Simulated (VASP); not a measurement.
Input of a VASP 6.6.1 run:

File POSCAR:

```
Te2Mo
1.0
    3.4906173177      0.0000000000      0.0000000000
   -1.7453086588      3.0229632720      0.0000000000
    0.0000000000      0.0000000000     14.4266793900
Te Mo
4 2
Direct
    0.3333333333      0.6666666667      0.6243421826
    0.6666666667      0.3333333333      0.1243421826
    0.3333333333      0.6666666667      0.8756578174
    0.6666666667      0.3333333333      0.3756578174
    0.3333333333      0.6666666667      0.2500000000
    0.6666666667      0.3333333333      0.7500000000
```

Contents of INCAR.step1:

```
PREC = Accurate
ENCUT = 550
ISMEAR = -1
SIGMA = 0.02
LREAL = F
LASPH = T
NELM = 120
NBANDS = 35
GGA = PE
ALGO = Normal
EDIFF = 1E-5
LWAVE = T
LCHARG = F
GGA_COMPAT = F
```

Contents of INCAR.step2:

```
PREC = Accurate
ENCUT = 550
EDIFF = 1E-6
ISMEAR = -1
SIGMA = 0.02
LREAL = F
LASPH = T
NELM = 120
ALGO = Normal
ISIF = 2
LWAVE = F
LCHARG = F
METAGGA = R2SCAN
LMIXTAU = T
NBANDS = 35
ISTART = 1
GGA_COMPAT = F
```

KPOINTS

```
Automatic mesh
0
Gamma
  12 12 2
```

Potentials or basis: VASP PAW PBE potentials, release 64 (Te, Mo_sv).

Run with:

```console
$ cat potpaw_PBE.64/Te/POTCAR potpaw_PBE.64/Mo_sv/POTCAR > POTCAR
$ cp INCAR.step1 INCAR
$ mpirun -np 1 vasp_std > vasp.out
$ cp INCAR.step2 INCAR
$ mpirun -np 1 vasp_std > vasp.out
```

(1) Estimate the band gap on the k mesh.

(2) What does it give for the pressure?

(3) What does it give for the largest force?

Results:

(1) 0.97 eV (least direct gap 1.22 eV).

(2) 2.8 GPa.

(3) 0.030 eV/Å.

Caveat: the PAW data sets were made with another functional, which shifts forces and pressure a little; spin-orbit coupling is left out, which moves the levels of the heavy elements.

Run time: the r2SCAN single point behind this (6 atoms in its input) needed 11 min of wall time on one MPI rank of virtual AMD Turin. The host was shared with other jobs.
